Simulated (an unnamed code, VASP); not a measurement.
**Cd in VASP and in the unnamed code**

```
Cd
1.0
     3.02327    0.00000    0.00000
    -1.51164    2.61823    0.00000
     0.00000    0.00000   14.58952
Cd
5
Direct
  0.00000 0.00000 0.00053
  0.33333 0.66667 0.19947
  0.00000 0.00000 0.39925
  0.66667 0.33333 0.60000
  0.33333 0.66667 0.80075
```

Alike in both runs: functional PBE; k mesh 18 × 18 × 4; occupations gaussian, width 0.1 eV; no spin polarisation.

The unnamed code relaxed the structure, and its values are those at the end. VASP's run is a single point on that final structure, the one shown.

```csv
,VASP,unnamed code
version,VASP 6.6.1,unnamed code
potentials or method,"VASP PAW PBE potentials, release 64 (Cd)","scalar-relativistic, plane waves, PAW"
plane-wave cutoff (eV),520,420
valence electrons in the cell,60,100
```

|  | VASP | unnamed code | unnamed code less VASP |
| --- | --- | --- | --- |
| gap on the k mesh at the Fermi level (eV) | none | none | - |
| pressure (GPa) | 0.3 | 0.0 | -0.27 |

A gap of «none» marks a metal or a gap that the smearing closes. VASP's potentials hold 60 valence electrons a cell and the unnamed code's 100, so a difference there can come from the potentials and not from the codes.

How long it took:

|  | VASP | unnamed code |
| --- | --- | --- |
| wall time | not given | 185 s |
| run on | 1 core | 1 thread |
| processor | Intel Xeon Platinum 8259CL (Skylake/Cascade Lake) | Arm Neoverse V1 |
| launch command | `mpirun -np 1 vasp_std > vasp.out` | `dft run input.yaml --threads 1 --pin off --max-ram 2560MiB --backend cpu --events-out ev --progress --plain --runs-dir out` |

Each time is that of a single run on a shared host, so it is rough. The unnamed code's time covers its whole relaxation, of 4 steps. The unnamed code was a development build. These times show the scale of the cost.
